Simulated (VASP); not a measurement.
# Tl (P6_3/mmc) in VASP: a series of runs, part 3 of 3

VASP 6.6.1. The steps go on from the part before.

### Step 5. Electric field gradients, LDA (zz strain of -1 %)

INCAR

```
SYSTEM = Tl
ALGO     = Normal         ! electronic algorithm
EDIFF    = 1E-8           ! SCF threshold, eV
ENCUT    = 400            ! plane-wave cutoff, eV
GGA_COMPAT= .FALSE.      
ISIF     = 2              ! what is computed and relaxed
ISMEAR   = -1             ! smearing method
LASPH    = .TRUE.         ! aspherical terms in the spheres
LCHARG   = .FALSE.        ! write CHGCAR
LEFG     = .TRUE.       
LREAL    = .FALSE.        ! projectors in reciprocal space
LWAVE    = .FALSE.        ! write WAVECAR
NBANDS   = 20             ! bands
NELM     = 120            ! most SCF steps
PREC     = Accurate       ! precision mode
SIGMA    = 0.05           ! smearing width, eV
```

KPOINTS

```
k-points
0
G
  11 11 6
  0 0 0
```

POSCAR

```
Tl
1.0
    3.4559983565      0.0000000000      0.0000000000
   -1.7279991783      2.9929823722      0.0000000000
    0.0000000000      0.0000000000      5.4697500000
Tl
2
Direct
    0.3333333333      0.6666666667      0.2500000000
    0.6666666667      0.3333333333      0.7500000000
```

Potentials or basis: VASP PAW LDA potentials, release 64 (Tl_d).

Command:

```bash
cat potpaw_LDA.64/Tl_d/POTCAR > POTCAR
mpirun -np 1 vasp_std > vasp.out
```

OUTCAR:

```text
SYSTEM = Tl
   EDIFF = 1E-8
   ENCUT = 400
   ISIF = 2
   ISMEAR = -1
   LASPH = .TRUE.
   LREAL = .FALSE.
   NELM = 120
   PREC = Accurate

 ion  position               nearest neighbor table
   1  0.333  0.667  0.250-   2 3.39   2 3.39   2 3.39   2 3.39   2 3.39   2 3.39
   2  0.667  0.333  0.750-   1 3.39   1 3.39   1 3.39   1 3.39   1 3.39   1 3.39

  LATTYP: Found a hexagonal cell.
 ALAT       =     3.4559983565
 C/A-ratio  =     1.5826830443

  Lattice vectors:

 A1 = (   3.4559983565,   0.0000000000,   0.0000000000)
 A2 = (  -1.7279991783,   2.9929823722,   0.0000000000)
 A3 = (   0.0000000000,   0.0000000000,   5.4697500000)
[... 766 lines left out ...]
  free  energy   TOTEN  =        -5.8699331885 eV

  energy  without entropy=       -5.8598262879  energy(sigma->0) =       -5.86487974

 Electric field gradients (V/A^2)
---------------------------------------------------------------------
 ion       V_xx      V_yy      V_zz      V_xy      V_xz      V_yz
---------------------------------------------------------------------
   1      17.007    17.008   -34.015     0.000     0.000    -0.000
   2      17.007    17.008   -34.015     0.000    -0.000     0.000
---------------------------------------------------------------------

 Electric field gradients after diagonalization (V/A^2)
 (convention: |V_zz| > |V_xx| > |V_yy|)
----------------------------------------------------------------------
 ion       V_xx      V_yy      V_zz     asymmetry (V_yy - V_xx)/ V_zz
----------------------------------------------------------------------
   1      17.008    17.007   -34.015       0.000
   2      17.008    17.007   -34.015       0.000
----------------------------------------------------------------------

           NMR quadrupolar parameters

 Cq : quadrupolar parameter    Cq=e*Q*V_zz/h
 eta: asymmetry parameters     (V_yy - V_xx)/ V_zz
 Q  : nuclear electric quadrupole moment in mb (millibarn)
----------------------------------------------------------------------
 ion       Cq(MHz)       eta       Q (mb)
----------------------------------------------------------------------
   1      -0.082       0.000       1.000
   2      -0.082       0.000       1.000
----------------------------------------------------------------------
```

OSZICAR:

```text
N       E                     dE             d eps       ncg     rms          rms(c)
DAV:   1     0.110953018131E+03    0.11095E+03   -0.12412E+04  2600   0.100E+03
DAV:   2    -0.381838984755E+01   -0.11477E+03   -0.11244E+03  2840   0.243E+02
DAV:   3    -0.592476688743E+01   -0.21064E+01   -0.20965E+01  2952   0.293E+01
DAV:   4    -0.593713515542E+01   -0.12368E-01   -0.12368E-01  2728   0.256E+00
DAV:   5    -0.593730110450E+01   -0.16595E-03   -0.16595E-03  2864   0.285E-01    0.323E+00
DAV:   6    -0.588146221905E+01    0.55839E-01   -0.92358E-02  2728   0.235E+00    0.226E+00
DAV:   7    -0.587092863022E+01    0.10534E-01   -0.37481E-02  2720   0.147E+00    0.753E-01
DAV:   8    -0.586993132587E+01    0.99730E-03   -0.31396E-03  2696   0.431E-01    0.387E-02
DAV:   9    -0.586993375462E+01   -0.24287E-05   -0.15475E-05  2852   0.332E-02    0.783E-03
DAV:  10    -0.586993320062E+01    0.55400E-06   -0.95213E-07  2812   0.796E-03    0.114E-03
DAV:  11    -0.586993319034E+01    0.10285E-07   -0.17113E-07  2728   0.302E-03    0.452E-04
DAV:  12    -0.586993318854E+01    0.17940E-08   -0.54391E-09  1468   0.626E-04
   1 F= -.58699332E+01 E0= -.58648797E+01  d E =-.101069E-01
```

stdout:

```text
POSCAR found type information on POSCAR Tl
 POSCAR found :  1 types and       2 ions
 scaLAPACK will be used
 LDA part: xc-table for (Slater(with rela. corr.)+CA(PZ))
 , standard interpolation
 POSCAR, INCAR and KPOINTS ok, starting setup
 FFT: planning ... GRIDC
 FFT: planning ... GRID_SOFT
 FFT: planning ... GRID
 WAVECAR not read
 entering main loop
ion   1

ion   2
```

It took 18 s on 1 thread of Intel Xeon 8481C, shared host; peak memory 0.16 GiB.

What came out:

| Property | Result |
| --- | --- |
| Free energy | -5.8699 eV |
| Pressure | -1.4 GPa |
| Band gap on the k mesh | zero (bands 13 and 14 overlap by 5.82 eV) |
| Largest electric field gradient by atom | Tl -34.0 V/Å² |

Stress tensor (GPa, compression positive):
```
-1.46  0.00  0.00
 0.00 -1.46  0.00
 0.00  0.00 -1.16
```

Electric field gradients, principal values (V/Å²):
```
atom   least  middle  greatest (by size)
1 Tl  17.007  17.008             -34.015
2 Tl  17.007  17.008             -34.015
```

Caveat: the cell differs from its parent crystal (zz strain of -1 %); without QUAD_EFG the Cq values of the log hold for a quadrupole moment of 1 mb, not for the nuclei; spin-orbit coupling is left out, which moves the levels of the heavy elements.

### Step 6. Overview

```tsv
cell	gap on the mesh (eV)	pressure (GPa)
a = 3.491, b = 3.491, c = 5.525 Å, angles 90.0, 90.0, 120.0°, 2 atoms	none	-2.3
a = 3.525, b = 3.525, c = 5.525 Å, angles 90.0, 90.0, 120.0°, 2 atoms	none	-2.8
a = 3.387, b = 3.387, c = 5.525 Å, angles 90.0, 90.0, 120.0°, 2 atoms	none	-0.3
a = 3.456, b = 3.456, c = 5.470 Å, angles 90.0, 90.0, 120.0°, 2 atoms	none	-1.4
```

Alike in all rows: task electric field gradients; level LDA; potentials or basis VASP PAW LDA potentials, release 64 (Tl_d); no spin polarisation; k mesh 11 × 11 × 6; cutoff (eV) 400; smearing fermi-dirac 0.05 eV.

Caveats: spin-orbit coupling is left out, which moves the levels of the heavy elements.

Absolute energies hang on the potentials; compare differences alone.
